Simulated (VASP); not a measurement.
ScSiS3:

```
CELL_PARAMETERS angstrom
4.38949 0.00000 0.00000
0.00000 4.38949 0.00000
0.00000 0.00000 4.38949
ATOMIC_POSITIONS crystal
Sc 0.50000 0.50000 0.50000
Si 0.00000 0.00000 0.00000
S 0.00000 0.00000 0.50000
S 0.00000 0.50000 0.00000
S 0.50000 0.00000 0.00000
```

The cell was generated, and may not be a known phase.

| Property | Result |
| --- | --- |
| Program | VASP 6.6.1 |
| Task | relaxation of cell and atoms |
| Functional | PBE |
| Potentials or basis | VASP PAW PBE potentials, release 64 (Sc_sv, Si, S) |
| Cutoff | 500 eV |
| k mesh | 4 × 4 × 4 |
| Occupations | gaussian, width 0.1 eV |
| Spin | no spin polarisation |

At the start: pressure 9.0 GPa; volume 16.91 Å³/atom.

Q: Where does the relaxation end?

A: Over 3 steps the energy falls by 39.5 meV/atom and the volume is 18.44 Å³/atom (+9.0 %); space group Pm-3m (No. 221, to 0.1 Å) before and after.

Step by step:
| step | energy change (eV) | largest force (eV/Å) | pressure (GPa) | volume (Å³) |
| --- | --- | --- | --- | --- |
| 1 | 0.0000 | 0.0000 | 8.96 | 84.57 |
| 2 | -0.1437 | 0.0000 | -3.68 | 96.69 |
| 3 | -0.1975 | 0.0000 | 0.00 | 92.20 |

Final structure:
```
Sc Si S
1.0
     4.51763    0.00000    0.00000
     0.00000    4.51763    0.00000
     0.00000    0.00000    4.51763
Sc Si S
1 1 3
Direct
  0.50000 0.50000 0.50000
  0.00000 0.00000 0.00000
  0.00000 0.00000 0.50000
  0.00000 0.50000 0.00000
  0.50000 0.00000 0.00000
```

Caveat: the highest band is partly filled, so the run has too few bands.

The PBE cell relaxation behind this (5 atoms in its input) took 68 s (wall time) on one MPI rank of Intel Xeon 8481C. Launch command: `mpirun -np 1 vasp_std > vasp.out`. The host was shared with other jobs, which can slow a run.
